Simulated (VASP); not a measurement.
A run of VASP 6.6.1:

The input POSCAR:

```
Si
1.0
   -1.6588457136     -1.6588457136      1.2763369320
   -1.6588457136      1.6588457136      1.2763369320
   -3.3176914272      0.0000000000     -2.5526738641
Si
2
Direct
    0.5126180312      0.5126180312      0.4762256429
   -0.0126180312     -0.0126180312      0.0237743571
```

Contents of INCAR.step1:

```
  PREC = Accurate
  ENCUT = 520
  ISMEAR = 0
  SIGMA = 0.15
  LREAL = False
  LASPH = True
  NELM = 80
  NBANDS = 11
  GGA = PE
  ALGO = Normal
  EDIFF = 1E-4
  LWAVE = True
  LCHARG = False
```

INCAR.step2

```
  PREC = Accurate
  ENCUT = 520
  EDIFF = 1E-6
  ISMEAR = 0
  SIGMA = 0.15
  LREAL = False
  LASPH = True
  NELM = 80
  ALGO = Normal
  ISIF = 2
  LWAVE = False
  LCHARG = True
  METAGGA = R2SCAN
  LMIXTAU = True
  LELF = True
  LVHAR = True
  NBANDS = 11
  ISTART = 1
```

KPOINTS

```
regular mesh
0
Gamma
  24 24 16
```

Potentials or basis: VASP PAW PBE potentials, release 64 (Si).

Run with:

```sh
$ cat potpaw_PBE.64/Si/POTCAR > POTCAR
$ cp INCAR.step1 INCAR
$ mpirun -np 1 vasp_std > vasp.out
$ cp INCAR.step2 INCAR
$ mpirun -np 1 vasp_std > vasp.out
```

Hardware: 1 thread of Intel(R) Xeon(R) 6975P-C (Granite Rapids), on a shared host.

Q: How long does it take, and how much memory?

A: It took 12 min on 1 thread of Intel(R) Xeon(R) 6975P-C (Granite Rapids) (shared host), peak memory 0.62 GiB. Counts: k points 2414.
